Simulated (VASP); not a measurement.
# EuS (Fm-3m) in VASP: further runs

Aim: see how the results for EuS move with the level of theory and the settings. Levels: PBEsol, PBE0. Tasks: single point, relaxation of cell and atoms.

All numbers are computed with VASP 6.6.1; they aren't measurements. Logs are shortened: lines on timing, memory, paths and dates and some standing lists are left out, and cuts for length are marked.

## 1. The cell of the first run

It takes space group Fm-3m (No. 225, cubic). The conventional cell has a = 5.957 Å, b = 5.957 Å, c = 5.957 Å, α = 90.00°, β = 90.00°, γ = 90.00°. Within 3.9 Å of Eu (site symmetry m-3m) lie 6 S at 2.98 Å. Within 3.9 Å of S (site symmetry m-3m) lie 6 Eu at 2.98 Å.

## 2. Single point, PBEsol, collinear spin, ferromagnetic start

Contents of INCAR:

```
PREC = Accurate
ENCUT = 600
EDIFF = 1E-6
ISMEAR = -1
SIGMA = 0.05
LREAL = False
LASPH = True
NELM = 200
ALGO = Normal
ISIF = 2
LWAVE = False
LCHARG = False
ISPIN = 2
MAGMOM = 7 0
LORBIT = 11
LMAXMIX = 6
GGA = PS
NBANDS = 22
GGA_COMPAT = False
```

Contents of KPOINTS:

```
regular mesh
0
Gamma
  6 6 6
```

Contents of POSCAR:

```
EuS
1.0
    0.0000000000      2.9785000000      2.9785000000
    2.9785000000      0.0000000000      2.9785000000
    2.9785000000      2.9785000000      0.0000000000
Eu S
1 1
Direct
    0.0000000000      0.0000000000      0.0000000000
    0.5000000000      0.5000000000      0.5000000000
```

Potentials or basis: VASP PAW PBE potentials, release 64 (Eu, S).

Command:

```
cat potpaw_PBE.64/Eu/POTCAR potpaw_PBE.64/S/POTCAR > POTCAR
mpirun -np 1 vasp_std > vasp.out
```

OUTCAR:

```text
PREC = Accurate
   ENCUT = 600
   EDIFF = 1E-6
   ISMEAR = -1
   LREAL = False
   LASPH = True
   NELM = 200
   ISIF = 2
   ISPIN = 2
   LORBIT = 11
   GGA = PS

 ion  position               nearest neighbor table
   1  0.000  0.000  0.000-   2 2.98   2 2.98   2 2.98   2 2.98   2 2.98   2 2.98
   2  0.500  0.500  0.500-   1 2.98   1 2.98   1 2.98   1 2.98   1 2.98   1 2.98

  LATTYP: Found a face centered cubic cell.
 ALAT       =     5.9570000000

  Lattice vectors:

 A1 = (   0.0000000000,   2.9785000000,   2.9785000000)
 A2 = (   2.9785000000,   0.0000000000,   2.9785000000)
 A3 = (   2.9785000000,   2.9785000000,   0.0000000000)

Analysis of symmetry for initial positions (statically):
=====================================================================
 Subroutine PRICEL returns:
 Original cell was already a primitive cell.

 Routine SETGRP: Setting up the symmetry group for a
 face centered cubic supercell.

 Subroutine GETGRP returns: Found 48 space group operations
 (whereof 48 operations were pure point group operations)
 out of a pool of 48 trial point group operations.

The static configuration has the point symmetry O_h .

Analysis of symmetry for dynamics (positions and initial velocities):
=====================================================================
 Subroutine PRICEL returns:
 Original cell was already a primitive cell.

 Routine SETGRP: Setting up the symmetry group for a
 face centered cubic supercell.

 Subroutine GETGRP returns: Found 48 space group operations
 (whereof 48 operations were pure point group operations)
 out of a pool of 48 trial point group operations.

The dynamic configuration has the point symmetry O_h .

Analysis of structural, dynamic, and magnetic symmetry:
=====================================================================
 Subroutine PRICEL returns:
 Original cell was already a primitive cell.

 Routine SETGRP: Setting up the symmetry group for a
 face centered cubic supercell.

 Subroutine GETGRP returns: Found 48 space group operations
 (whereof 48 operations were pure point group operations)
 out of a pool of 48 trial point group operations.

The overall configuration has the point symmetry O_h .

 Subroutine INISYM returns: Found 48 space group operations
 (whereof 48 operations are pure point group operations),
 and found     1 'primitive' translations

----------------------------------------------------------------------------------------

                                     Primitive cell

  volume of cell :      52.8473

  direct lattice vectors                    reciprocal lattice vectors
     0.000000000  2.978500000  2.978500000    -0.167869733  0.167869733  0.167869733
     2.978500000  0.000000000  2.978500000     0.167869733 -0.167869733  0.167869733
     2.978500000  2.978500000  0.000000000     0.167869733  0.167869733 -0.167869733

  length of vectors
     4.212235096  4.212235096  4.212235096     0.290758907  0.290758907  0.290758907

  position of ions in fractional coordinates (direct lattice)
     0.000000000  0.000000000  0.000000000
     0.500000000  0.500000000  0.500000000

  ion indices of the primitive-cell ions
   primitive index   ion index
                 1           1
                 2           2

----------------------------------------------------------------------------------------

 KPOINTS: regular mesh

Automatic generation of k-mesh.
 Grid dimensions read from file:
 generate k-points for:    6    6    6

 Generating k-lattice:

  Cartesian coordinates                     Fractional coordinates (reciprocal lattice)
    -0.027978289  0.027978289  0.027978289     0.166666667  0.000000000  0.000000000
     0.027978289 -0.027978289  0.027978289     0.000000000  0.166666667  0.000000000
     0.027978289  0.027978289 -0.027978289     0.000000000  0.000000000  0.166666667

  Length of vectors
     0.048459818  0.048459818  0.048459818

  Shift w.r.t. Gamma in fractional coordinates (k-lattice)
     0.000000000  0.000000000  0.000000000

 Subroutine IBZKPT returns following result:
 ===========================================

 Found     16 irreducible k-points:

 Following reciprocal coordinates:
            Coordinates               Weight
  0.000000  0.000000  0.000000      1.000000
  0.166667  0.000000  0.000000      8.000000
  0.333333  0.000000  0.000000      8.000000
  0.500000  0.000000  0.000000      4.000000
  0.166667  0.166667  0.000000      6.000000
  0.333333  0.166667  0.000000     24.000000
[... 8 lines left out ...]
 -0.333333  0.333333  0.166667     24.000000
 -0.333333  0.500000  0.166667     12.000000
   k-points           NKPTS =     16   k-points in BZ     NKDIM =     16   number of bands    NBANDS=     22
   number of dos      NEDOS =    301   number of ions     NIONS =      2
   total plane-waves  NPLWV =  46656
   dimension x,y,z NGX =    36 NGY =   36 NGZ =   36
   dimension x,y,z NGXF=    72 NGYF=   72 NGZF=   72
   ions per type =               1   1
   NGX,Y,Z   is equivalent  to a cutoff of  14.21, 14.21, 14.21 a.u.
   NGXF,Y,Z  is equivalent  to a cutoff of  28.42, 28.42, 28.42 a.u.
 SYSTEM =  unknown system
   PREC   = accura    normal or accurate (medium, high low for compatibility)
   ISTART =      0    job   : 0-new  1-cont  2-samecut
   ICHARG =      2    charge: 1-file 2-atom 10-const
   ISPIN  =      2    spin polarized calculation?
   LNONCOLLINEAR =      F non collinear calculations
   LSORBIT =      F    spin-orbit coupling
   LASPH  =      T    aspherical Exc in radial PAW
   ENCUT  =  600.0 eV  44.10 Ry    6.64 a.u.   8.41  8.41  8.41*2*pi/ulx,y,z
   NELM   =    200;   NELMIN=  2; NELMDL= -5     # of ELM steps
   EDIFF  = 0.1E-05   stopping-criterion for ELM
   LREAL  =      F    real-space projection
   EDIFFG = 0.1E-04   stopping-criterion for IOM
   NSW    =      0    number of steps for IOM
   IBRION =     -1    ionic relax: 0-MD 1-quasi-New 2-CG
   NFREE  =      0    steps in history (QN), initial steepest desc. (CG)
   ISIF   =      2    stress and relaxation
   ISYM   =      2    0-nonsym 1-usesym 2-fastsym
   POTIM  = 0.5000    time-step for ionic-motion
   TEBEG  =    0.0;   TEEND  =   0.0 temperature during run
   PSTRESS=    0.0 pullay stress
   NELECT =      23.0000    total number of electrons
   NUPDOWN=      -1.0000    fix difference up-down
   EMIN   =  10.00;   EMAX   =-10.00  energy-range for DOS
   EFERMI =   0.00;   METHOD = LEGACY
   ISMEAR =    -1;   SIGMA  =   0.05  broadening in eV -4-tet -1-fermi 0-gaus
   EFERMI_NEDOS =   21; number of points for ismear=-14 and -15
   IALGO  =     38    algorithm
   IMIX   =      4    mixing-type and parameters
     AMIX     =   0.40;   BMIX     =  1.00
     AMIX_MAG =   1.60;   BMIX_MAG =  1.00
  volume/ion in A,a.u.               =      26.42       178.32
  Fermi-wavevector in a.u.,A,eV,Ry     =   1.240633  2.344456 20.941667  1.539169
  Thomas-Fermi vector in A             =   2.375065
   LORBIT       =     11    0 simple, 1 ext, 2 COOP (PROOUT), +10 PAW based schemes
   GGA     = PS    functional components
   LHFCALC =     F    Hartree Fock is set to
   AEXX    =    0.0000 exact exchange contribution
   IVDW    =     0    specifies the selected vdW correction
   LEPSILON=     F    determine dielectric tensor
   LRPA    =     F    only Hartree local field effects (RPA)
 spin polarized calculation
  energy-cutoff  :      600.00
  volume of cell :       52.85
 maximum number of plane-waves:      1807
 NGX is ok and might be reduce to    36
   NGX = 17   NGY = 17   NGZ = 17

 number of electron      22.9999997 magnetization       6.9690406

 Free energy of the ion-electron system (eV)
  ---------------------------------------------------
  ext. energy  EPLUGINS =         0.00000000
  ---------------------------------------------------
  free energy    TOTEN  =       -20.47877040 eV

  energy without entropy =      -20.46720245  energy(sigma->0) =      -20.47298642

 E-fermi :   4.1419     XC(G=0):  -9.8334

 val. band max:        4.0682645401   @ k =   0.1667   0.1667   0.0000
 cond. band min:       4.1965644595   @ k =   0.0000   0.0000   0.0000
 fundamental gap:      0.1282999194
 Fermi energy:         4.1418537376

 spin component 1

 k-point     1 :       0.0000    0.0000    0.0000
  band No.  band energies     occupation
      1     -37.3566      1.00000
      2     -16.0607      1.00000
      3     -16.0607      1.00000
      4     -16.0607      1.00000
      5      -9.2847      1.00000
      6       1.4055      1.00000
[... 14 lines left out ...]
     21       6.0404      0.00000
     22      11.4082      0.00000

 k-point     2 :       0.1667    0.0000    0.0000
  band No.  band energies     occupation
      1     -37.3534      1.00000
      2     -16.1485      1.00000
      3     -16.0671      1.00000
      4     -16.0671      1.00000
      5      -9.0787      1.00000
      6       0.5043      1.00000
[... 14 lines left out ...]
     21       7.0038      0.00000
     22      12.3932      0.00000

 k-point     3 :       0.3333    0.0000    0.0000
  band No.  band energies     occupation
      1     -37.3468      1.00000
      2     -16.3145      1.00000
      3     -16.0798      1.00000
      4     -16.0798      1.00000
      5      -8.6532      1.00000
      6      -0.7455      1.00000
[... 14 lines left out ...]
     21       8.9475      0.00000
     22      11.9572      0.00000
[... 276 lines left out ...]
 k-point    15 :      -0.3333    0.3333    0.1667
  band No.  band energies     occupation
      1     -37.3404      1.00000
      2     -16.2916      1.00000
      3     -16.1921      1.00000
      4     -16.1330      1.00000
      5      -8.6335      1.00000
      6      -0.4052      1.00000
[... 14 lines left out ...]
     21      10.8599      0.00000
     22      11.2371      0.00000

 k-point    16 :      -0.3333    0.5000    0.1667
  band No.  band energies     occupation
      1     -37.3394      1.00000
      2     -16.2622      1.00000
      3     -16.1908      1.00000
      4     -16.1734      1.00000
      5      -8.7475      1.00000
      6       0.2069      1.00000
[... 14 lines left out ...]
     21       9.5970      0.00000
     22      11.7264      0.00000
 Fermi energy:         4.1418537376

 spin component 2

 k-point     1 :       0.0000    0.0000    0.0000
  band No.  band energies     occupation
      1     -34.3030      1.00000
      2     -13.8048      1.00000
      3     -13.8048      1.00000
      4     -13.8048      1.00000
      5      -9.2739      1.00000
      6       1.5689      1.00000
[... 14 lines left out ...]
     21       8.7806      0.00000
     22      12.5370      0.00000

 k-point     2 :       0.1667    0.0000    0.0000
  band No.  band energies     occupation
      1     -34.2984      1.00000
      2     -13.9464      1.00000
      3     -13.8123      1.00000
      4     -13.8123      1.00000
      5      -9.0289      1.00000
      6       0.7001      1.00000
[... 14 lines left out ...]
     21       8.8835      0.00000
     22      13.4505      0.00000

 k-point     3 :       0.3333    0.0000    0.0000
  band No.  band energies     occupation
      1     -34.2893      1.00000
      2     -14.1994      1.00000
      3     -13.8273      1.00000
      4     -13.8273      1.00000
      5      -8.5488      1.00000
      6      -0.5072      1.00000
[... 14 lines left out ...]
     21       9.9280      0.00000
     22      12.9526      0.00000
[... 276 lines left out ...]
 k-point    15 :      -0.3333    0.3333    0.1667
  band No.  band energies     occupation
      1     -34.2804      1.00000
      2     -14.1464      1.00000
      3     -13.9804      1.00000
      4     -13.9038      1.00000
      5      -8.5922      1.00000
      6      -0.1707      1.00000
[... 14 lines left out ...]
     21      11.7761      0.00000
     22      12.1100      0.00000

 k-point    16 :      -0.3333    0.5000    0.1667
  band No.  band energies     occupation
      1     -34.2790      1.00000
      2     -14.0753      1.00000
      3     -13.9792      1.00000
      4     -13.9744      1.00000
      5      -8.7472      1.00000
      6       0.4285      1.00000
[... 14 lines left out ...]
     21      10.4078      0.00000
     22      12.6718      0.00000

------------------------ aborting loop because EDIFF is reached ----------------------------------------

  FORCE on cell =-STRESS in cart. coord.  units (eV):
  Direction    XX          YY          ZZ          XY          YZ          ZX
  --------------------------------------------------------------------------------------
  -------------------------------------------------------------------------------------
  Total       -1.9117753     -1.9117753     -1.9117753     -0.0000000      0.0000000     -0.0000000
  in kB      -57.9594974    -57.9594974    -57.9594974     -0.0000000      0.0000000     -0.0000000
  external PRESSURE =     -57.9594974 kB  Pullay stress =       0.0000000 kB

 VOLUME and BASIS-vectors are now :
 -----------------------------------------------------------------------------
  energy-cutoff  :      600.00
  volume of cell :       52.85
      direct lattice vectors                 reciprocal lattice vectors
     0.000000000  2.978500000  2.978500000    -0.167869733  0.167869733  0.167869733
     2.978500000  0.000000000  2.978500000     0.167869733 -0.167869733  0.167869733
     2.978500000  2.978500000  0.000000000     0.167869733  0.167869733 -0.167869733

 POSITION                                       TOTAL-FORCE (eV/Angst)
 -----------------------------------------------------------------------------------
      0.00000      0.00000      0.00000        -0.000000      0.000000      0.000000
      2.97850      2.97850      2.97850         0.000000     -0.000000     -0.000000
 -----------------------------------------------------------------------------------
    total drift:                                0.000000      0.000000      0.000000

  FREE ENERGIE OF THE ION-ELECTRON SYSTEM (eV)
  ---------------------------------------------------
  free  energy   TOTEN  =       -20.4787703994 eV

  energy  without entropy=      -20.4672024454  energy(sigma->0) =      -20.47298642

 total charge

# of ion       s       p       d       f       tot
--------------------------------------------------
    1        2.023   5.723   0.313   6.639  14.699
    2        1.311   2.400   0.000   0.000   3.711
--------------------------------------------------
tot          3.334   8.124   0.313   6.639  18.410

 magnetization (x)

# of ion       s       p       d       f       tot
--------------------------------------------------
    1       -0.012  -0.101   0.092   6.608   6.587
    2       -0.007  -0.066   0.000   0.000  -0.073
--------------------------------------------------
tot         -0.019  -0.167   0.092   6.608   6.514
```

It took 74 s on 1 thread of Intel Xeon 6975P-C, shared host; peak memory 0.27 GiB.

Results:

| Property | Result |
| --- | --- |
| Free energy | -20.4788 eV |
| Pressure | -5.8 GPa |
| Band gap on the k mesh | zero (filled and empty bands overlap) |
| Net moment | 6.97 μB per cell |
| Site moments | Eu +6.59; S -0.07 μB |
| Valence electrons inside the program's atomic spheres | Eu 14.70; S 3.71 |

Levels at points of the mesh, in eV from the Fermi level:
Spin up:
```tsv
k point	band 11	band 12	band 13	band 14	band 15	band 16	band 17	band 18	band 19	band 20
(0.00, 0.00, 0.00)	-0.26	-0.26	0.05	0.05	0.05	0.70	1.02	1.02	1.02	1.90
(0.50, 0.00, 0.00)	-0.40	-0.31	-0.31	-0.27	-0.26	2.85	3.18	3.60	3.60	6.53
(0.50, 0.50, 0.00)	-0.34	-0.32	-0.32	-0.28	-0.10	-0.10	3.05	3.13	4.47	4.65
```
Spin down:
| k point | band 4 | band 5 | band 6 | band 7 | band 8 | band 9 | band 10 | band 11 | band 12 | band 13 |
| --- | --- | --- | --- | --- | --- | --- | --- | --- | --- | --- |
| (0.00, 0.00, 0.00) | -17.95 | -13.42 | -2.57 | -2.57 | -2.57 | 1.30 | 1.78 | 1.78 | 1.78 | 2.68 |
| (0.50, 0.00, 0.00) | -17.98 | -12.45 | -5.15 | -3.72 | -3.72 | 2.76 | 3.98 | 4.00 | 4.00 | 4.32 |
| (0.50, 0.50, 0.00) | -18.07 | -13.07 | -3.74 | -2.93 | -2.93 | -0.23 | 3.83 | 3.92 | 4.15 | 4.25 |

Caveat: the PAW data sets were made with another functional, which shifts forces and pressure a little; spin-orbit coupling is left out, which moves the levels of the heavy elements; a cell with one magnetic atom can't hold antiferromagnetic order, which such compounds often take; without U or exact exchange the f levels are misplaced, which can close gaps and shift moments and volumes.

## 3. Relaxation of cell and atoms, PBE0, collinear spin, ferromagnetic start

POSCAR is that of step 2.

Contents of INCAR.step1:

```
SYSTEM = EuS
ALGO = Normal ; EDIFF = 1E-5
EDIFFG = -0.005 ; ENCUT = 600
GGA = PE ; GGA_COMPAT = .FALSE.
IBRION = 2 ; ISIF = 3
ISMEAR = -1 ; ISPIN = 2
KPAR = 4 ; LASPH = .TRUE.
LCHARG = .FALSE. ; LMAXMIX = 6
LORBIT = 11 ; LREAL = .FALSE.
LWAVE = .TRUE. ; MAGMOM = 7 0
NBANDS = 22 ; NELM = 200
NELMIN = 4 ; NSW = 100
PREC = Accurate ; SIGMA = 0.05
```

Contents of INCAR.step2:

```
SYSTEM = EuS
AEXX = 0.25 ; ALGO = Normal
EDIFF = 1E-7 ; EDIFFG = -0.01
ENCUT = 600 ; GGA = PE
GGA_COMPAT = .FALSE. ; IBRION = 2
ISIF = 3 ; ISMEAR = -1
ISPIN = 2 ; ISTART = 1
KPAR = 4 ; LASPH = .TRUE.
LCHARG = .FALSE. ; LHFCALC = .TRUE.
LMAXMIX = 6 ; LORBIT = 11
LREAL = .FALSE. ; LWAVE = .FALSE.
MAGMOM = 7 0 ; NELM = 200
NELMIN = 4 ; NSW = 60
PREC = Accurate ; PRECFOCK = Normal
SIGMA = 0.05
```

Contents of KPOINTS:

```
k-points
0
G
  4 4 4
  0 0 0
```

Potentials or basis: VASP PAW PBE potentials, release 64 (Eu, S).

Command:

```
cat potpaw_PBE.64/Eu/POTCAR potpaw_PBE.64/S/POTCAR > POTCAR
cp INCAR.step1 INCAR
mpirun -np 4 vasp_std > vasp.out
cp INCAR.step2 INCAR
mpirun -np 4 vasp_std > vasp.out
```

It took 39 min on 4 MPI ranks of Intel Xeon 6975P-C (Granite Rapids), shared host; peak memory 0.28 GiB.

Results (log left out):

* Free energy: -34.1949 eV
* Relaxed volume: 26.49 Å³/atom
* Relaxed cell: a = 4.216 Å, b = 4.216 Å, c = 4.216 Å, α = 60.00°, β = 60.00°, γ = 60.00°
* Space group after relaxing (to 0.05 Å): Fm-3m (No. 225)
* Energy gained by relaxing: 0.0 meV/atom
* Ionic steps: 3
* Pressure after relaxing: 0.0 GPa
* Band gap on the k mesh: 1.24 eV, indirect (least direct gap 1.48 eV)
* Net moment: 7.00 μB per cell
* Site moments: Eu +6.71; S -0.06 μB
* Valence electrons inside the program's atomic spheres: Eu 14.89; S 3.78

Final structure:
```yaml
crystal:
  lattice:
    - [0.00000, 2.98092, 2.98092]
    - [2.98092, 0.00000, 2.98092]
    - [2.98092, 2.98092, 0.00000]
  atoms:
    - { symbol: Eu, position: [0.00000, 0.00000, 0.00000] }
    - { symbol: S, position: [0.50000, 0.50000, 0.50000] }
```

Levels at points of the mesh, in eV from the valence-band top:
Spin up:
| k point | band 12 | band 13 | band 14 | band 15 | band 16 | band 17 | band 18 | band 19 |
| --- | --- | --- | --- | --- | --- | --- | --- | --- |
| (0.00, 0.00, 0.00) | -0.51 | 0.00 | 0.00 | 0.00 | 3.06 | 3.39 | 3.39 | 3.39 |
| (0.50, 0.00, 0.00) | -0.54 | -0.54 | -0.51 | -0.51 | 5.11 | 5.76 | 6.32 | 6.32 |
| (0.50, 0.50, 0.00) | -0.57 | -0.52 | -0.24 | -0.24 | 1.24 | 5.58 | 5.65 | 7.17 |
Spin down:
```
           k point  band 6  band 7  band 8  band 9  band 10  band 11
(0.00, 0.00, 0.00)   -2.29   -2.29   -2.29    3.47     4.10     4.10
(0.50, 0.00, 0.00)   -5.08   -3.53   -3.53    5.16     6.48     7.35
(0.50, 0.50, 0.00)   -3.58   -2.69   -2.69    1.86     6.20     6.51
```

Caveat: the k points lie up to 0.46 Å⁻¹ apart in the final cell; the PAW data sets were made with another functional, which shifts forces and pressure a little; spin-orbit coupling is left out, which moves the levels of the heavy elements; a cell with one magnetic atom can't hold antiferromagnetic order, which such compounds often take.
